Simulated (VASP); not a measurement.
# GaSb3 (Pm-3m) in VASP: notebook, part 2 of 2

VASP 6.6.1. The steps go on from the part before.

## (5) Relaxation of cell and atoms, PBE

This run uses another cell than the first one, of 33.75 Å³/atom.

INCAR reads:

```
SYSTEM = GaSb3
PREC = Accurate ; ENCUT = 500
EDIFF = 1E-7 ; ISMEAR = 0
SIGMA = 0.01 ; LREAL = .False.
LASPH = .True. ; NELM = 120
ALGO = Normal ; ISIF = 3
LWAVE = .False. ; LCHARG = .False.
GGA = PE ; IBRION = 2
NSW = 60 ; EDIFFG = -0.02
GGA_COMPAT = .False. ; NELMIN = 4
```

KPOINTS reads:

```
regular mesh
0
Gamma
  4 4 4
  0 0 0
```

POSCAR reads:

```
GaSb3
1.0
    5.1300000000      0.0000000000      0.0000000000
    0.0000000000      5.1300000000      0.0000000000
    0.0000000000      0.0000000000      5.1300000000
Ga Sb
1 3
Direct
    0.0000000000      0.0000000000      0.0000000000
    0.5000000000      0.0000000000      0.0000000000
    0.0000000000      0.0000000000      0.5000000000
    0.0000000000      0.5000000000      0.0000000000
```

Potentials or basis: VASP PAW PBE potentials, release 64 (Ga_d, Sb).

On the command line:

```
cat potpaw_PBE.64/Ga_d/POTCAR potpaw_PBE.64/Sb/POTCAR > POTCAR
mpirun -np 1 vasp_std > vasp.out
```

OUTCAR:

```text
SYSTEM = GaSb3
   PREC = Accurate
   ENCUT = 500
   EDIFF = 1E-7
   ISMEAR = 0
   LREAL = .False.
   LASPH = .True.
   NELM = 120
   ISIF = 3
   GGA = PE
   IBRION = 2
   NSW = 60
   EDIFFG = -0.02
   NELMIN = 4

 ion  position               nearest neighbor table
   1  0.000  0.000  0.000-   2 2.56   3 2.56   4 2.56   3 2.56   4 2.56   2 2.56
   2  0.500  0.000  0.000-   1 2.56   1 2.56   4 3.63   3 3.63   4 3.63   3 3.63   3 3.63   4 3.63
                             3 3.63   4 3.63
   3  0.000  0.000  0.500-   1 2.56   1 2.56   4 3.63   2 3.63   2 3.63   4 3.63   4 3.63   4 3.63
                             2 3.63   2 3.63
   4  0.000  0.500  0.000-   1 2.56   1 2.56   3 3.63   3 3.63   2 3.63   2 3.63   3 3.63   3 3.63
                             2 3.63   2 3.63

  LATTYP: Found a simple cubic cell.
 ALAT       =     5.1300000000

  Lattice vectors:

 A1 = (   5.1300000000,   0.0000000000,   0.0000000000)
 A2 = (   0.0000000000,   5.1300000000,   0.0000000000)
 A3 = (   0.0000000000,   0.0000000000,   5.1300000000)

Analysis of symmetry for initial positions (statically):
=====================================================================
 Subroutine PRICEL returns:
 Original cell was already a primitive cell.

 Routine SETGRP: Setting up the symmetry group for a
 simple cubic supercell.

 Subroutine GETGRP returns: Found 48 space group operations
 (whereof 48 operations were pure point group operations)
 out of a pool of 48 trial point group operations.

The static configuration has the point symmetry O_h .

Analysis of symmetry for dynamics (positions and initial velocities):
=====================================================================
 Subroutine PRICEL returns:
 Original cell was already a primitive cell.

 Routine SETGRP: Setting up the symmetry group for a
 simple cubic supercell.

 Subroutine GETGRP returns: Found 48 space group operations
 (whereof 48 operations were pure point group operations)
 out of a pool of 48 trial point group operations.
[... 98 lines left out ...]
   POTIM  = 0.5000    time-step for ionic-motion
   TEBEG  =    0.0;   TEEND  =   0.0 temperature during run
   PSTRESS=    0.0 pullay stress
   NELECT =      28.0000    total number of electrons
   NUPDOWN=      -1.0000    fix difference up-down
   EMIN   =  10.00;   EMAX   =-10.00  energy-range for DOS
   EFERMI =   0.00;   METHOD = LEGACY
   ISMEAR =     0;   SIGMA  =   0.01  broadening in eV -4-tet -1-fermi 0-gaus
   EFERMI_NEDOS =   21; number of points for ismear=-14 and -15
   IALGO  =     38    algorithm
   IMIX   =      4    mixing-type and parameters
     AMIX     =   0.40;   BMIX     =  1.00
     AMIX_MAG =   1.60;   BMIX_MAG =  1.00
  volume/ion in A,a.u.               =      33.75       227.77
  Fermi-wavevector in a.u.,A,eV,Ry     =   0.969044  1.831228 12.776499  0.939046
  Thomas-Fermi vector in A             =   2.099064
   LORBIT       =      0    0 simple, 1 ext, 2 COOP (PROOUT), +10 PAW based schemes
   GGA     = PE    functional components
   LHFCALC =     F    Hartree Fock is set to
   AEXX    =    0.0000 exact exchange contribution
   IVDW    =     0    specifies the selected vdW correction
   LEPSILON=     F    determine dielectric tensor
   LRPA    =     F    only Hartree local field effects (RPA)
 conjugate gradient relaxation of ions
 non-spin polarized calculation
 Gauss-broadening in eV      SIGMA  =   0.01
  energy-cutoff  :      500.00
  volume of cell :      135.01
 maximum number of plane-waves:      3450
 NGX is ok and might be reduce to    40

--------------------------------------- Ionic step        1  -------------------------------------------

 number of electron      28.0000002 magnetization

 Free energy of the ion-electron system (eV)
  ---------------------------------------------------
  ext. energy  EPLUGINS =         0.00000000
  ---------------------------------------------------
  free energy    TOTEN  =       -11.96507230 eV

  energy without entropy =      -11.96452160  energy(sigma->0) =      -11.96479695

------------------------ aborting loop because EDIFF is reached ----------------------------------------

  FORCE on cell =-STRESS in cart. coord.  units (eV):
  Direction    XX          YY          ZZ          XY          YZ          ZX
  --------------------------------------------------------------------------------------
  -------------------------------------------------------------------------------------
  Total        6.0846870      6.0846870      6.0846870     -0.0000000      0.0000000     -0.0000000
  in kB       72.2098972     72.2098972     72.2098972     -0.0000000      0.0000000     -0.0000000
  external PRESSURE =      72.2098972 kB  Pullay stress =       0.0000000 kB
[... 63 lines left out ...]
--------------------------------------- Ionic step        3  -------------------------------------------

 number of electron      28.0000019 magnetization

 Free energy of the ion-electron system (eV)
  ---------------------------------------------------
  ext. energy  EPLUGINS =         0.00000000
  ---------------------------------------------------
  free energy    TOTEN  =       -12.40783566 eV

  energy without entropy =      -12.40666100  energy(sigma->0) =      -12.40724833

 E-fermi :   3.2068     XC(G=0):  -7.9133

 val. band max:        3.0606360622   @ k =   0.2500   0.0000   0.0000
 cond. band min:       3.2116060546   @ k =   0.5000   0.2500   0.0000
 fundamental gap:      0.1509699924
 Fermi energy:         3.2068143015

 k-point     1 :       0.0000    0.0000    0.0000
  band No.  band energies     occupation
      1     -12.0142      2.00000
      2     -12.0142      2.00000
      3     -11.9075      2.00000
      4     -11.9075      2.00000
      5     -11.9075      2.00000
      6      -8.0865      2.00000
[... 230 lines left out ...]
  FREE ENERGIE OF THE ION-ELECTRON SYSTEM (eV)
  ---------------------------------------------------
  free  energy   TOTEN  =       -12.4078356562 eV

  energy  without entropy=      -12.4066609993  energy(sigma->0) =      -12.40724833

 reached required accuracy - stopping structural energy minimisation
```

Run time: 1.9 min. Hardware: 1 thread of Intel Xeon 8481C, shared host; peak memory 0.25 GiB.

What came out:

```
Free energy                           : -12.4078 eV
Relaxed volume                        : 39.38 Å³/atom
Relaxed cell                          : a = 5.401 Å, b = 5.401 Å, c = 5.401 Å, α = 90.00°, β = 90.00°, γ = 90.00°
Space group after relaxing (to 0.1 Å) : Pm-3m (No. 221)
Energy gained by relaxing             : 110.7 meV/atom
Ionic steps                           : 3
Pressure after relaxing               : 0.0 GPa
Band gap on the k mesh                : zero (bands 14 and 15 overlap by 1.70 eV)
```

The path:
```csv
step,energy change (eV),largest force (eV/Å),pressure (GPa),volume (Å³)
1,0.0000,0.0000,7.22,135.01
2,-0.3935,0.0000,-1.62,166.96
3,-0.4428,0.0000,0.05,157.51
```

Final structure:
```
Ga Sb
1.0
     5.40055    0.00000    0.00000
     0.00000    5.40055    0.00000
     0.00000    0.00000    5.40055
Ga Sb
1 3
Direct
  0.00000 0.00000 0.00000
  0.50000 0.00000 0.00000
  0.00000 0.00000 0.50000
  0.00000 0.50000 0.00000
```

Caveat: the volume moved by over 15 % at a fixed basis, so the end points are rough; spin-orbit coupling is left out, which moves the levels of the heavy elements.

## (6) The runs side by side

| task | cell | k mesh | gap on the mesh (eV) | pressure (GPa) | relaxed volume (Å³/atom) |
| --- | --- | --- | --- | --- | --- |
| relaxation of cell and atoms | relaxed from a = 5.404 Å, 4 atoms, atomic positions A | 3 × 3 × 3 | none | 0.0 | 40.90 |
| single point | a = 4.726 Å, 4 atoms, atomic positions B | 4 × 4 × 4 | none | -0.1 | - |
| relaxation of cell and atoms | relaxed from a = 4.726 Å, 4 atoms, atomic positions B | 4 × 4 × 4 | none | -0.1 | - |
| relaxation of cell and atoms | relaxed from a = 5.130 Å, 4 atoms, atomic positions A | 4 × 4 × 4 | none | 0.0 | 39.38 |

Alike in all rows: level PBE; potentials or basis VASP PAW PBE potentials, release 64 (Ga_d, Sb); no spin polarisation; cutoff (eV) 500; smearing gaussian 0.01 eV.

Caveats: some runs use coarse meshes; spin-orbit coupling is left out, which moves the levels of the heavy elements; semilocal functionals underestimate gaps, and a narrow one can read as zero (at least some runs); the relaxation stopped at its first step, so nothing moved (at least some runs); the volume moved by over 15 % at a fixed basis, so the end points are rough (at least some runs).

Absolute energies hang on the potentials; compare differences alone.

The gap in the log of VASP goes by the Fermi energy; the results here count the filled bands.